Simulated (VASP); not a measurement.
# Al2O (Fd-3m) in VASP: further runs

Al2O is run at these levels: PBE; tasks: single point, relaxation of cell and atoms.

Program: VASP 6.6.1. These are calculated values, not measurements. Logs are shortened: lines on timing, memory, paths and dates and some standing lists are left out, and cuts for length are marked.

### Step 1. The cell of the first run

Symmetry: Fd-3m, No. 227, cubic system. The conventional cell has a = 7.259 Å, b = 7.259 Å, c = 7.259 Å, α = 90.00°, β = 90.00°, γ = 90.00°. Within 3.4 Å of Al (site symmetry -3m) lie 6 Al at 2.57 Å and 6 O at 3.01 Å. Within 4.0 Å of O (site symmetry -43m) lie 12 Al at 3.01 Å and 4 O at 3.14 Å.

The cell was built from a structure type or drawn by symmetry, and may not be a known phase.

### Step 2. Single point, PBE

Contents of INCAR:

```
  PREC = Accurate
  ENCUT = 520
  EDIFF = 1E-6
  ISMEAR = 0
  SIGMA = 0.1
  LREAL = False
  LASPH = True
  NELM = 100
  ALGO = Normal
  ISIF = 2
  LWAVE = False
  LCHARG = False
  GGA = PE
  NBANDS = 21
```

Contents of KPOINTS:

```
regular mesh
0
Gamma
  10 10 10
```

Contents of POSCAR:

```
Al2O
1.0
    0.0000000000      3.6294969210      3.6294969210
    3.6294969210      0.0000000000      3.6294969210
    3.6294969210      3.6294969210      0.0000000000
Al O
4 2
Direct
    0.6250000000      0.1250000000      0.6250000000
    0.6250000000      0.6250000000      0.1250000000
    0.1250000000      0.6250000000      0.6250000000
    0.6250000000      0.6250000000      0.6250000000
    0.0000000000      0.0000000000      0.0000000000
    0.2500000000      0.2500000000      0.2500000000
```

Potentials or basis: VASP PAW PBE potentials, release 64 (Al, O).

On the command line:

```sh
$ cat potpaw_PBE.64/Al/POTCAR potpaw_PBE.64/O/POTCAR > POTCAR
$ mpirun -np 1 vasp_std > vasp.out
```

OUTCAR:

```text
PREC = Accurate
   ENCUT = 520
   EDIFF = 1E-6
   ISMEAR = 0
   LREAL = False
   LASPH = True
   NELM = 100
   ISIF = 2
   GGA = PE

 ion  position               nearest neighbor table
   1  0.625  0.125  0.625-   4 2.57   2 2.57   2 2.57   3 2.57   4 2.57   3 2.57
   2  0.625  0.625  0.125-   4 2.57   1 2.57   3 2.57   4 2.57   1 2.57   3 2.57
   3  0.125  0.625  0.625-   4 2.57   2 2.57   1 2.57   1 2.57   2 2.57   4 2.57
   4  0.625  0.625  0.625-   1 2.57   2 2.57   3 2.57   2 2.57   1 2.57   3 2.57
   5  0.000  0.000  0.000-
   6  0.250  0.250  0.250-

  LATTYP: Found a face centered cubic cell.
 ALAT       =     7.2589938420

  Lattice vectors:

 A1 = (   0.0000000000,   3.6294969210,   3.6294969210)
 A2 = (   3.6294969210,   0.0000000000,   3.6294969210)
 A3 = (   3.6294969210,   3.6294969210,   0.0000000000)

Analysis of symmetry for initial positions (statically):
=====================================================================
 Subroutine PRICEL returns:
 Original cell was already a primitive cell.

 Routine SETGRP: Setting up the symmetry group for a
 face centered cubic supercell.

 Subroutine GETGRP returns: Found 48 space group operations
 (whereof 24 operations were pure point group operations)
 out of a pool of 48 trial point group operations.

The static configuration has the point symmetry T_d .
 The point group associated with its full space group is O_h .

Analysis of symmetry for dynamics (positions and initial velocities):
=====================================================================
 Subroutine PRICEL returns:
 Original cell was already a primitive cell.

 Routine SETGRP: Setting up the symmetry group for a
 face centered cubic supercell.

 Subroutine GETGRP returns: Found 48 space group operations
 (whereof 24 operations were pure point group operations)
 out of a pool of 48 trial point group operations.

The dynamic configuration has the point symmetry T_d .
 The point group associated with its full space group is O_h .

 Subroutine INISYM returns: Found 48 space group operations
 (whereof 24 operations are pure point group operations),
 and found     1 'primitive' translations

----------------------------------------------------------------------------------------

                                     Primitive cell

  volume of cell :      95.6245

  direct lattice vectors                    reciprocal lattice vectors
     0.000000000  3.629496921  3.629496921    -0.137760139  0.137760139  0.137760139
     3.629496921  0.000000000  3.629496921     0.137760139 -0.137760139  0.137760139
     3.629496921  3.629496921  0.000000000     0.137760139  0.137760139 -0.137760139

  length of vectors
     5.132883770  5.132883770  5.132883770     0.238607560  0.238607560  0.238607560

  position of ions in fractional coordinates (direct lattice)
     0.625000000  0.125000000  0.625000000
     0.625000000  0.625000000  0.125000000
     0.125000000  0.625000000  0.625000000
     0.625000000  0.625000000  0.625000000
     0.000000000  0.000000000  0.000000000
     0.250000000  0.250000000  0.250000000

  ion indices of the primitive-cell ions
   primitive index   ion index
                 1           1
                 2           2
                 3           3
                 4           4
                 5           5
                 6           6

----------------------------------------------------------------------------------------

 KPOINTS: regular mesh

Automatic generation of k-mesh.
 Grid dimensions read from file:
 generate k-points for:   10   10   10

 Generating k-lattice:

  Cartesian coordinates                     Fractional coordinates (reciprocal lattice)
    -0.013776014  0.013776014  0.013776014     0.100000000  0.000000000  0.000000000
     0.013776014 -0.013776014  0.013776014     0.000000000  0.100000000  0.000000000
     0.013776014  0.013776014 -0.013776014     0.000000000  0.000000000  0.100000000

  Length of vectors
     0.023860756  0.023860756  0.023860756

  Shift w.r.t. Gamma in fractional coordinates (k-lattice)
     0.000000000  0.000000000  0.000000000

 Subroutine IBZKPT returns following result:
 ===========================================

 Found     47 irreducible k-points:

 Following reciprocal coordinates:
            Coordinates               Weight
  0.000000  0.000000  0.000000      1.000000
  0.100000  0.000000  0.000000      8.000000
  0.200000  0.000000  0.000000      8.000000
  0.300000  0.000000  0.000000      8.000000
  0.400000  0.000000  0.000000      8.000000
  0.500000  0.000000  0.000000      4.000000
[... 16 lines left out ...]
  0.300000  0.300000  0.000000      6.000000
  0.400000  0.300000  0.000000     24.000000
 [... further k-points ...]
   k-points           NKPTS =     47   k-points in BZ     NKDIM =     47   number of bands    NBANDS=     21
   number of dos      NEDOS =    301   number of ions     NIONS =      6
   total plane-waves  NPLWV =  64000
   dimension x,y,z NGX =    40 NGY =   40 NGZ =   40
   dimension x,y,z NGXF=    80 NGYF=   80 NGZF=   80
   ions per type =               4   2
   NGX,Y,Z   is equivalent  to a cutoff of  12.96, 12.96, 12.96 a.u.
   NGXF,Y,Z  is equivalent  to a cutoff of  25.91, 25.91, 25.91 a.u.
 SYSTEM =  unknown system
   PREC   = accura    normal or accurate (medium, high low for compatibility)
   ISTART =      0    job   : 0-new  1-cont  2-samecut
   ICHARG =      2    charge: 1-file 2-atom 10-const
   ISPIN  =      1    spin polarized calculation?
   LNONCOLLINEAR =      F non collinear calculations
   LSORBIT =      F    spin-orbit coupling
   LASPH  =      T    aspherical Exc in radial PAW
   ENCUT  =  520.0 eV  38.22 Ry    6.18 a.u.   9.54  9.54  9.54*2*pi/ulx,y,z
   NELM   =    100;   NELMIN=  2; NELMDL= -5     # of ELM steps
   EDIFF  = 0.1E-05   stopping-criterion for ELM
   LREAL  =      F    real-space projection
   EDIFFG = 0.1E-04   stopping-criterion for IOM
   NSW    =      0    number of steps for IOM
   IBRION =     -1    ionic relax: 0-MD 1-quasi-New 2-CG
   NFREE  =      0    steps in history (QN), initial steepest desc. (CG)
   ISIF   =      2    stress and relaxation
   ISYM   =      2    0-nonsym 1-usesym 2-fastsym
   POTIM  = 0.5000    time-step for ionic-motion
   TEBEG  =    0.0;   TEEND  =   0.0 temperature during run
   PSTRESS=    0.0 pullay stress
   NELECT =      24.0000    total number of electrons
   NUPDOWN=      -1.0000    fix difference up-down
   EMIN   =  10.00;   EMAX   =-10.00  energy-range for DOS
   EFERMI =   0.00;   METHOD = LEGACY
   ISMEAR =     0;   SIGMA  =   0.10  broadening in eV -4-tet -1-fermi 0-gaus
   EFERMI_NEDOS =   21; number of points for ismear=-14 and -15
   IALGO  =     38    algorithm
   IMIX   =      4    mixing-type and parameters
     AMIX     =   0.40;   BMIX     =  1.00
     AMIX_MAG =   1.60;   BMIX_MAG =  1.00
  volume/ion in A,a.u.               =      15.94       107.55
  Fermi-wavevector in a.u.,A,eV,Ry     =   1.032656  1.951436 14.508946  1.066377
  Thomas-Fermi vector in A             =   2.166864
   LORBIT       =      0    0 simple, 1 ext, 2 COOP (PROOUT), +10 PAW based schemes
   GGA     = PE    functional components
   LHFCALC =     F    Hartree Fock is set to
   AEXX    =    0.0000 exact exchange contribution
   IVDW    =     0    specifies the selected vdW correction
   LEPSILON=     F    determine dielectric tensor
   LRPA    =     F    only Hartree local field effects (RPA)
 non-spin polarized calculation
 Gauss-broadening in eV      SIGMA  =   0.10
  energy-cutoff  :      520.00
  volume of cell :       95.62
 maximum number of plane-waves:      2637
 NGX is ok and might be reduce to    40
   NGX = 19   NGY = 19   NGZ = 19

 number of electron      23.9999992 magnetization

 Free energy of the ion-electron system (eV)
  ---------------------------------------------------
  ext. energy  EPLUGINS =         0.00000000
  ---------------------------------------------------
  free energy    TOTEN  =       -21.55869614 eV

  energy without entropy =      -21.54181246  energy(sigma->0) =      -21.55025430

 E-fermi :   4.6675     XC(G=0):  -9.7265

 val. band max:        4.6518778049   @ k =  -0.4000   0.4000   0.1000
 cond. band min:       4.6738615484   @ k =  -0.4000   0.5000   0.1000
 fundamental gap:      0.0219837435
 Fermi energy:         4.6675179591

 k-point     1 :       0.0000    0.0000    0.0000
  band No.  band energies     occupation
      1     -11.6964      2.00000
      2     -11.1097      2.00000
      3      -4.1859      2.00000
      4       0.3829      2.00000
      5       1.9935      2.00000
      6       1.9935      2.00000
[... 13 lines left out ...]
     20      12.8184      0.00000
     21      12.8184      0.00000

 k-point     2 :       0.1000    0.0000    0.0000
  band No.  band energies     occupation
      1     -11.6826      2.00000
      2     -11.1187      2.00000
      3      -4.1638      2.00000
      4       0.1799      2.00000
      5       1.6216      2.00000
      6       1.8486      2.00000
[... 13 lines left out ...]
     20      12.6414      0.00000
     21      12.8518      0.00000

 k-point     3 :       0.2000    0.0000    0.0000
  band No.  band energies     occupation
      1     -11.6440      2.00000
      2     -11.1447      2.00000
      3      -4.1004      2.00000
      4      -0.3570      2.00000
      5       1.4401      2.00000
      6       1.6745      2.00000
[... 13 lines left out ...]
     20      12.1959      0.00000
     21      12.7646      0.00000
[... 457 lines left out ...]
 k-point    23 :       0.3000    0.3000    0.0000
  band No.  band energies     occupation
      1     -11.5497      2.00000
      2     -11.2137      2.00000
      3      -3.8147      2.00000
      4      -1.3232      2.00000
      5       0.5483      2.00000
      6       0.5483      2.00000
[... 13 lines left out ...]
     20      11.1848      0.00000
     21      12.7514      0.00000

 k-point    24 :       0.4000    0.3000    0.0000
  band No.  band energies     occupation
      1     -11.5024      2.00000
      2     -11.2511      2.00000
      3      -3.6434      2.00000
      4      -1.7918      2.00000
      5       0.4384      2.00000
      6       0.5075      2.00000
[... 13 lines left out ...]
     20      10.8695      0.00000
     21      12.3657      0.00000

 [... further k-points ...]

------------------------ aborting loop because EDIFF is reached ----------------------------------------

  FORCE on cell =-STRESS in cart. coord.  units (eV):
  Direction    XX          YY          ZZ          XY          YZ          ZX
  --------------------------------------------------------------------------------------
  -------------------------------------------------------------------------------------
  Total       -0.0497302     -0.0497302     -0.0497302      0.0000000     -0.0000000     -0.0000000
  in kB       -0.8332227     -0.8332227     -0.8332227      0.0000000     -0.0000000     -0.0000000
  external PRESSURE =      -0.8332227 kB  Pullay stress =       0.0000000 kB

 VOLUME and BASIS-vectors are now :
 -----------------------------------------------------------------------------
  energy-cutoff  :      520.00
  volume of cell :       95.62
      direct lattice vectors                 reciprocal lattice vectors
     0.000000000  3.629496921  3.629496921    -0.137760139  0.137760139  0.137760139
     3.629496921  0.000000000  3.629496921     0.137760139 -0.137760139  0.137760139
     3.629496921  3.629496921  0.000000000     0.137760139  0.137760139 -0.137760139

 POSITION                                       TOTAL-FORCE (eV/Angst)
 -----------------------------------------------------------------------------------
      2.72212      4.53687      2.72212         0.000000      0.000000      0.000000
      2.72212      2.72212      4.53687         0.000000      0.000000      0.000000
      4.53687      2.72212      2.72212         0.000000     -0.000000      0.000000
      4.53687      4.53687      4.53687         0.000000     -0.000000      0.000000
      0.00000      0.00000      0.00000         0.000000      0.000000      0.000000
      1.81475      1.81475      1.81475        -0.000000     -0.000000     -0.000000
 -----------------------------------------------------------------------------------
    total drift:                               -0.000000     -0.000000      0.000000

  FREE ENERGIE OF THE ION-ELECTRON SYSTEM (eV)
  ---------------------------------------------------
  free  energy   TOTEN  =       -21.5586961393 eV

  energy  without entropy=      -21.5418124602  energy(sigma->0) =      -21.55025430
```

Run time: 51 s. Hardware: 1 thread of Intel Xeon 6975P-C (Granite Rapids), shared host; peak memory 0.26 GiB.

Results:

| Quantity | Value |
| --- | --- |
| Free energy | -21.5587 eV |
| Pressure | -0.1 GPa |
| Band gap on the k mesh | zero (bands 12 and 13 overlap by 0.99 eV) |

Levels at points of the mesh, in eV from the Fermi level:
```csv
k point,band 9,band 10,band 11,band 12,band 13,band 14,band 15,band 16
"(0.00, 0.00, 0.00)",-2.33,-2.33,-0.67,-0.67,-0.67,1.47,1.47,1.47
"(0.50, 0.00, 0.00)",-2.70,-1.55,-0.37,-0.37,-0.18,1.62,1.62,3.67
"(0.50, 0.50, 0.00)",-1.08,-1.08,0.29,0.29,0.31,0.31,3.26,3.26
```

(Continued in part 2 of 2.)
